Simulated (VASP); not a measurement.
The system is Sn3W.

```xyz
4
Lattice="4.4990 0.0000 0.0000 0.0000 4.4990 0.0000 0.0000 0.0000 4.4990" Properties=species:S:1:pos:R:3 pbc="T T T"
Sn    0.0000    2.2495    2.2495
Sn    2.2495    0.0000    2.2495
Sn    2.2495    2.2495    0.0000
W     0.0000    0.0000    0.0000
```

- Program: VASP 6.6.1
- Task: relaxation of cell and atoms
- Functional: PBE
- Potentials or basis: VASP PAW PBE potentials, release 64 (Sn_d, W_sv)
- Cutoff: 600 eV
- k mesh: 10 × 10 × 10
- Occupations: gaussian, width 0.1 eV
- Spin: no spin polarisation

At the start: pressure -1.7 GPa; volume 22.77 Å³/atom.

Q: How do energy, volume and symmetry change on relaxing?

A: Over 3 steps the energy falls by 2.5 meV/atom and the volume is 22.31 Å³/atom (-2.0 %); space group Pm-3m (No. 221, to 0.1 Å) before and after.

The path:
| step | energy change (eV) | largest force (eV/Å) | pressure (GPa) | volume (Å³) |
| --- | --- | --- | --- | --- |
| 1 | 0.0000 | 0.0000 | -1.71 | 91.06 |
| 2 | -0.0042 | 0.0000 | 1.37 | 87.90 |
| 3 | -0.0098 | 0.0000 | -0.02 | 89.24 |

Final structure:
```xyz
4
Lattice="4.4688 0.0000 0.0000 0.0000 4.4688 0.0000 0.0000 0.0000 4.4688" Properties=species:S:1:pos:R:3 pbc="T T T"
Sn    0.0000    2.2344    2.2344
Sn    2.2344    0.0000    2.2344
Sn    2.2344    2.2344    0.0000
W     0.0000    0.0000    0.0000
```

Timing: a run of the PBE cell relaxation behind this (4 atoms in its input) needed 3.4 min (wall time) on one MPI rank of Intel Xeon 6975P-C (Granite Rapids). Launch command: `mpirun -np 1 vasp_std > vasp.out`. The host was shared with other jobs.
